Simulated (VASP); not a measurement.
# Mn (Fm-3m) in VASP: further runs

Runs on Mn. Level: HSE06. Tasks: single point.

Program: VASP 6.6.1. These are calculated values, not measurements. Logs are shortened: lines on timing, memory, paths and dates and some standing lists are left out, and cuts for length are marked.

### 1 The cell of the first run

Symmetry: Fm-3m, No. 225, cubic system. The conventional cell has a = 3.441 Å, b = 3.441 Å, c = 3.441 Å, α = 90.00°, β = 90.00°, γ = 90.00°. Within 3.2 Å of Mn (site symmetry m-3m) lie 12 Mn at 2.43 Å.

### 2 Single point, HSE06

POSCAR

```
Mn
1.0
    0.0000000000      1.7203332519      1.7203332519
    1.7203332519      0.0000000000      1.7203332519
    1.7203332519      1.7203332519      0.0000000000
Mn
1
Direct
    0.0000000000      0.0000000000      0.0000000000
```

INCAR.step1

```
SYSTEM = Mn
PREC = Accurate
ENCUT = 520
EDIFF = 1E-5
ISMEAR = -1
SIGMA = 0.1
LREAL = .FALSE.
LASPH = .TRUE.
NELM = 100
ALGO = Normal
ISIF = 2
LWAVE = .TRUE.
GGA = PE
NBANDS = 12
```

INCAR.step2

```
SYSTEM = Mn
PREC = Accurate
ENCUT = 520
EDIFF = 1E-6
ISMEAR = -1
SIGMA = 0.1
LREAL = .FALSE.
LASPH = .TRUE.
NELM = 100
ALGO = Normal
ISIF = 2
LWAVE = .FALSE.
LCHARG = .TRUE.
GGA = PE
LHFCALC = .TRUE.
HFSCREEN = 0.2079
PRECFOCK = Normal
LELF = .TRUE.
LVHAR = .TRUE.
ISTART = 1
NBANDS = 12
```

KPOINTS

```
Automatic mesh
0
G
  6 6 6
  0 0 0
```

Potentials or basis: VASP PAW PBE potentials, release 64 (Mn_pv).

Run with:

```sh
> cat potpaw_PBE.64/Mn_pv/POTCAR > POTCAR
> cp INCAR.step1 INCAR
> mpirun -np 1 vasp_std > vasp.out
> cp INCAR.step2 INCAR
> mpirun -np 1 vasp_std > vasp.out
```

OUTCAR:

```text
SYSTEM = Mn
   PREC = Accurate
   ENCUT = 520
   EDIFF = 1E-6
   ISMEAR = -1
   LREAL = .FALSE.
   LASPH = .TRUE.
   NELM = 100
   ISIF = 2
   GGA = PE
   LHFCALC = .TRUE.
   HFSCREEN = 0.2079
   PRECFOCK = Normal
   ISTART = 1

 ion  position               nearest neighbor table
   1  0.000  0.000  0.000-

  LATTYP: Found a face centered cubic cell.
 ALAT       =     3.4406665038

  Lattice vectors:

 A1 = (   0.0000000000,   1.7203332519,   1.7203332519)
 A2 = (   1.7203332519,   0.0000000000,   1.7203332519)
 A3 = (   1.7203332519,   1.7203332519,   0.0000000000)

Analysis of symmetry for initial positions (statically):
=====================================================================
 Subroutine PRICEL returns:
 Original cell was already a primitive cell.

 Routine SETGRP: Setting up the symmetry group for a
 face centered cubic supercell.

 Subroutine GETGRP returns: Found 48 space group operations
 (whereof 48 operations were pure point group operations)
 out of a pool of 48 trial point group operations.

The static configuration has the point symmetry O_h .

Analysis of symmetry for dynamics (positions and initial velocities):
=====================================================================
 Subroutine PRICEL returns:
 Original cell was already a primitive cell.

 Routine SETGRP: Setting up the symmetry group for a
 face centered cubic supercell.

 Subroutine GETGRP returns: Found 48 space group operations
 (whereof 48 operations were pure point group operations)
 out of a pool of 48 trial point group operations.

The dynamic configuration has the point symmetry O_h .

 Subroutine INISYM returns: Found 48 space group operations
 (whereof 48 operations are pure point group operations),
 and found     1 'primitive' translations

----------------------------------------------------------------------------------------

                                     Primitive cell

  volume of cell :      10.1828

  direct lattice vectors                    reciprocal lattice vectors
     0.000000000  1.720333252  1.720333252    -0.290641362  0.290641362  0.290641362
     1.720333252  0.000000000  1.720333252     0.290641362 -0.290641362  0.290641362
     1.720333252  1.720333252  0.000000000     0.290641362  0.290641362 -0.290641362

  length of vectors
     2.432918617  2.432918617  2.432918617     0.503405606  0.503405606  0.503405606

  position of ions in fractional coordinates (direct lattice)
     0.000000000  0.000000000  0.000000000

  ion indices of the primitive-cell ions
   primitive index   ion index
                 1           1

----------------------------------------------------------------------------------------

 KPOINTS: Automatic mesh

Automatic generation of k-mesh.
 Grid dimensions read from file:
 generate k-points for:    6    6    6

 Generating k-lattice:

  Cartesian coordinates                     Fractional coordinates (reciprocal lattice)
    -0.048440227  0.048440227  0.048440227     0.166666667  0.000000000  0.000000000
     0.048440227 -0.048440227  0.048440227     0.000000000  0.166666667  0.000000000
     0.048440227  0.048440227 -0.048440227     0.000000000  0.000000000  0.166666667

  Length of vectors
     0.083900934  0.083900934  0.083900934

  Shift w.r.t. Gamma in fractional coordinates (k-lattice)
     0.000000000  0.000000000  0.000000000

 Subroutine IBZKPT returns following result:
 ===========================================

 Found     16 irreducible k-points:

 Following reciprocal coordinates:
            Coordinates               Weight
  0.000000  0.000000  0.000000      1.000000
  0.166667  0.000000  0.000000      8.000000
  0.333333  0.000000  0.000000      8.000000
  0.500000  0.000000  0.000000      4.000000
  0.166667  0.166667  0.000000      6.000000
  0.333333  0.166667  0.000000     24.000000
[... 8 lines left out ...]
 -0.333333  0.333333  0.166667     24.000000
 -0.333333  0.500000  0.166667     12.000000
   k-points           NKPTS =     16   k-points in BZ     NKDIM =    216   number of bands    NBANDS=     12
   number of dos      NEDOS =    301   number of ions     NIONS =      1
   total plane-waves  NPLWV =   5832
   dimension x,y,z NGX =    18 NGY =   18 NGZ =   18
   dimension x,y,z NGXF=    36 NGYF=   36 NGZF=   36
   ions per type =               1
   NGX,Y,Z   is equivalent  to a cutoff of  12.30, 12.30, 12.30 a.u.
   NGXF,Y,Z  is equivalent  to a cutoff of  24.60, 24.60, 24.60 a.u.
 SYSTEM =  Mn
   PREC   = accura    normal or accurate (medium, high low for compatibility)
   ISTART =      1    job   : 0-new  1-cont  2-samecut
   ICHARG =      0    charge: 1-file 2-atom 10-const
   ISPIN  =      1    spin polarized calculation?
   LNONCOLLINEAR =      F non collinear calculations
   LSORBIT =      F    spin-orbit coupling
   LASPH  =      T    aspherical Exc in radial PAW
   ENCUT  =  520.0 eV  38.22 Ry    6.18 a.u.   4.52  4.52  4.52*2*pi/ulx,y,z
   NELM   =    100;   NELMIN=  2; NELMDL=  0     # of ELM steps
   EDIFF  = 0.1E-05   stopping-criterion for ELM
   LREAL  =      F    real-space projection
   EDIFFG = 0.1E-04   stopping-criterion for IOM
   NSW    =      0    number of steps for IOM
   IBRION =     -1    ionic relax: 0-MD 1-quasi-New 2-CG
   NFREE  =      0    steps in history (QN), initial steepest desc. (CG)
   ISIF   =      2    stress and relaxation
   ISYM   =      3    0-nonsym 1-usesym 2-fastsym
   POTIM  = 0.5000    time-step for ionic-motion
   TEBEG  =    0.0;   TEEND  =   0.0 temperature during run
   PSTRESS=    0.0 pullay stress
   NELECT =      13.0000    total number of electrons
   NUPDOWN=      -1.0000    fix difference up-down
   EMIN   =  10.00;   EMAX   =-10.00  energy-range for DOS
   EFERMI =   0.00;   METHOD = LEGACY
   ISMEAR =    -1;   SIGMA  =   0.10  broadening in eV -4-tet -1-fermi 0-gaus
   EFERMI_NEDOS =   21; number of points for ismear=-14 and -15
   IALGO  =     38    algorithm
   IMIX   =      1    mixing-type and parameters
     AMIX     =   0.40;   BMIX     =  1.00
     AMIX_MAG =   1.60;   BMIX_MAG =  1.00
  volume/ion in A,a.u.               =      10.18        68.72
  Fermi-wavevector in a.u.,A,eV,Ry     =   1.775961  3.356079 42.913274  3.154037
  Thomas-Fermi vector in A             =   2.841650
   LORBIT       =      0    0 simple, 1 ext, 2 COOP (PROOUT), +10 PAW based schemes
   GGA     = PE    functional components
   LHFCALC =     T    Hartree Fock is set to
   PRECFOCK=normal    Normal, Fast or Accurate (Low or Medium for compatibility)
   ENCUT4O =  -1.0   cutoff for four orbital integrals eV
   NKREDX  =     1    reduce k-point grid by
   NKREDY  =     1    reduce k-point grid by
   NKREDZ  =     1    reduce k-point grid by
   AEXX    =    0.2500 exact exchange contribution
   HFSCREEN=    0.2079 screening length (either q_TF or 0.3 A-1)
   HFSCREENC=   0.2079 screening length for correlation (either q_TF or 0.3 A-1)
   ENCUTFOCK=  -1.0 apply spherical cutoff to Coloumb kernel
   IVDW    =     0    specifies the selected vdW correction
   LEPSILON=     F    determine dielectric tensor
   LRPA    =     F    only Hartree local field effects (RPA)
 non-spin polarized calculation
  energy-cutoff  :      520.00
  volume of cell :       10.18
 maximum number of plane-waves:       283
  NGX = 14; NGY = 14; NGZ = 14

 number of electron      13.0000017 magnetization

 Free energy of the ion-electron system (eV)
  ---------------------------------------------------
  ext. energy  EPLUGINS =         0.00000000
  ---------------------------------------------------
  free energy    TOTEN  =       -10.88724910 eV

  energy without entropy =      -10.86624726  energy(sigma->0) =      -10.87674818

 E-fermi :  11.4443     XC(G=0): -11.6254

 val. band max:       10.4621493424   @ k =   0.5000   0.3333   0.0000
 cond. band min:      11.4477777551   @ k =   0.5000   0.0000   0.0000
 fundamental gap:      0.9856284127
 Fermi energy:        11.4442539460

 k-point     1 :       0.0000    0.0000    0.0000
  band No.  band energies     occupation
      1     -40.3680      2.00000
      2     -40.3680      2.00000
      3     -40.3680      2.00000
      4       1.3293      2.00000
      5       8.9054      2.00000
      6       8.9054      2.00000
      7       8.9054      2.00000
      8      12.5713      0.00003
      9      12.5713      0.00003
     10      34.1101      0.00000
     11      40.4649      0.00000
     12      40.4649      0.00000

 k-point     2 :       0.1667    0.0000    0.0000
  band No.  band energies     occupation
      1     -40.6341      2.00000
      2     -40.4019      2.00000
      3     -40.4019      2.00000
      4       2.6282      2.00000
      5       8.4721      2.00000
      6       9.3277      2.00000
      7       9.3277      2.00000
      8      12.3599      0.00021
      9      12.3599      0.00021
     10      32.9451      0.00000
     11      35.6744      0.00000
     12      40.8139      0.00000

 k-point     3 :       0.3333    0.0000    0.0000
  band No.  band energies     occupation
      1     -41.1507      2.00000
      2     -40.4682      2.00000
      3     -40.4682      2.00000
      4       4.8119      2.00000
      5       9.0673      2.00000
      6       9.4869      2.00000
      7       9.4869      2.00000
      8      12.8507      0.00000
      9      12.8507      0.00000
     10      26.0098      0.00000
     11      33.9391      0.00000
     12      40.7039      0.00000

 k-point     4 :       0.5000    0.0000    0.0000
  band No.  band energies     occupation
      1     -41.4013      2.00000
      2     -40.5002      2.00000
      3     -40.5002      2.00000
      4       5.0718      2.00000
      5       9.2724      2.00000
      6       9.2724      2.00000
      7      11.4478      0.98238
      8      13.5096      0.00000
      9      13.5096      0.00000
     10      21.7879      0.00000
     11      32.8360      0.00000
     12      39.7712      0.00000

 k-point     5 :       0.1667    0.1667    0.0000
  band No.  band energies     occupation
      1     -40.6255      2.00000
      2     -40.4600      2.00000
      3     -40.4600      2.00000
      4       3.0490      2.00000
      5       7.9635      2.00000
      6       9.7701      2.00000
      7       9.7701      2.00000
      8      11.5101      0.68236
      9      12.8932      0.00000
     10      34.6438      0.00000
     11      35.9770      0.00000
     12      37.2885      0.00000
[... 108 lines left out ...]
      1     -41.3242      2.00000
      2     -40.7266      2.00000
      3     -40.7265      2.00000
      4       5.2721      2.00000
      5       5.5887      2.00000
      6      13.3710      0.00000
      7      13.3710      0.00000
      8      14.0644      0.00000
      9      15.1594      0.00000
     10      25.5745      0.00000
     11      28.7733      0.00000
     12      28.7733      0.00000

 k-point    14 :       0.5000    0.3333    0.1667
  band No.  band energies     occupation
      1     -41.1314      2.00000
      2     -40.7751      2.00000
      3     -40.5903      2.00000
      4       6.6898      2.00000
      5       7.0636      2.00000
      6       8.6421      2.00000
      7      11.9854      0.00889
      8      12.3691      0.00019
      9      15.7835      0.00000
     10      27.4091      0.00000
     11      28.0626      0.00000
     12      32.1466      0.00000

 k-point    15 :      -0.3333    0.3333    0.1667
  band No.  band energies     occupation
      1     -41.1576      2.00000
      2     -40.8975      2.00000
      3     -40.6472      2.00000
      4       7.0919      2.00000
      5       7.3655      2.00000
      6       8.2999      2.00000
      7      11.7092      0.13205
      8      13.0976      0.00000
      9      19.5785      0.00000
     10      21.9633      0.00000
     11      28.3902      0.00000
     12      29.8673      0.00000

 k-point    16 :      -0.3333    0.5000    0.1667
  band No.  band energies     occupation
      1     -41.1749      2.00000
      2     -40.8769      2.00000
      3     -40.7420      2.00000
      4       6.3249      2.00000
      5       6.5884      2.00000
      6       9.5336      2.00000
      7      12.7963      0.00000
      8      13.4093      0.00000
      9      19.7705      0.00000
     10      25.2312      0.00000
     11      25.3124      0.00000
     12      27.2795      0.00000

------------------------ aborting loop because EDIFF is reached ----------------------------------------

  FORCE on cell =-STRESS in cart. coord.  units (eV):
  Direction    XX          YY          ZZ          XY          YZ          ZX
  --------------------------------------------------------------------------------------
  -------------------------------------------------------------------------------------
  Total        0.1069314      0.1069314      0.1069314      0.0000000      0.0000000      0.0000000
  in kB       16.8247314     16.8247314     16.8247314      0.0000000      0.0000000      0.0000000
  external PRESSURE =      16.8247314 kB  Pullay stress =       0.0000000 kB

 VOLUME and BASIS-vectors are now :
 -----------------------------------------------------------------------------
  energy-cutoff  :      520.00
  volume of cell :       10.18
      direct lattice vectors                 reciprocal lattice vectors
     0.000000000  1.720333252  1.720333252    -0.290641362  0.290641362  0.290641362
     1.720333252  0.000000000  1.720333252     0.290641362 -0.290641362  0.290641362
     1.720333252  1.720333252  0.000000000     0.290641362  0.290641362 -0.290641362

 POSITION                                       TOTAL-FORCE (eV/Angst)
 -----------------------------------------------------------------------------------
      0.00000      0.00000      0.00000         0.000000      0.000000      0.000000
 -----------------------------------------------------------------------------------
    total drift:                                0.000000      0.000001      0.000001

  FREE ENERGIE OF THE ION-ELECTRON SYSTEM (eV)
  ---------------------------------------------------
  free  energy   TOTEN  =       -10.8872490990 eV

  energy  without entropy=      -10.8662472552  energy(sigma->0) =      -10.87674818
```

Wall time 10 min (1 thread of AMD EPYC 7R43 (Zen 3), shared host); peak memory 0.18 GiB.

Results:

```yaml
Free_energy: -10.8872 eV
Pressure: 1.7 GPa
```

Caveat: the k points lie up to 0.53 Å⁻¹ apart; the PAW data sets were made with another functional, which shifts forces and pressure a little; the run has no spin polarisation.

### 3 Single point, HSE06

POSCAR is that of step 2.

INCAR.step1

```
PREC     = Accurate       # precision mode
ENCUT    = 520            # plane-wave cutoff, eV
EDIFF    = 1E-5           # SCF threshold, eV
ISMEAR   = -1             # smearing method
SIGMA    = 0.1            # smearing width, eV
LREAL    = F              # projectors in reciprocal space
LASPH    = T              # aspherical terms in the spheres
NELM     = 100            # most SCF steps
ALGO     = Normal         # electronic algorithm
ISIF     = 2              # what is computed and relaxed
LWAVE    = T              # write WAVECAR
GGA      = PE             # functional
NBANDS   = 12             # bands
```

INCAR.step2

```
PREC     = Accurate       # precision mode
ENCUT    = 520            # plane-wave cutoff, eV
EDIFF    = 1E-6           # SCF threshold, eV
ISMEAR   = -1             # smearing method
SIGMA    = 0.1            # smearing width, eV
LREAL    = F              # projectors in reciprocal space
LASPH    = T              # aspherical terms in the spheres
NELM     = 100            # most SCF steps
ALGO     = Normal         # electronic algorithm
ISIF     = 2              # what is computed and relaxed
LWAVE    = F              # write WAVECAR
LCHARG   = T              # write CHGCAR
GGA      = PE             # functional
LHFCALC  = T              # exact exchange
HFSCREEN = 0.2079         # screening, 1/A
PRECFOCK = Normal       
LELF     = T              # ELF
LVHAR    = T            
ISTART   = 1            
NBANDS   = 12             # bands
```

KPOINTS

```
regular mesh
0
Gamma
  6 6 6
```

Potentials or basis: VASP PAW PBE potentials, release 64 (Mn_pv).

Run with:

```sh
> cat potpaw_PBE.64/Mn_pv/POTCAR > POTCAR
> cp INCAR.step1 INCAR
> mpirun -np 1 vasp_std > vasp.out
> cp INCAR.step2 INCAR
> mpirun -np 1 vasp_std > vasp.out
```

It took 11 min on 1 thread of AMD EPYC 7R43 (Zen 3), shared host; peak memory 0.18 GiB.

Results (log left out):

| Quantity | Value |
| --- | --- |
| Free energy | -10.8872 eV |
| Pressure | 1.7 GPa |

Levels at points of the mesh, in eV from the Fermi level:
```tsv
k point	band 4	band 5	band 6	band 7	band 8	band 9
(0.00, 0.00, 0.00)	-10.11	-2.54	-2.54	-2.54	1.13	1.13
(0.50, 0.00, 0.00)	-6.37	-2.17	-2.17	0.00	2.07	2.07
(0.50, 0.50, 0.00)	-6.17	-5.86	1.93	1.93	2.62	3.72
```

Caveat: the k points lie up to 0.53 Å⁻¹ apart; the PAW data sets were made with another functional, which shifts forces and pressure a little; the run has no spin polarisation.
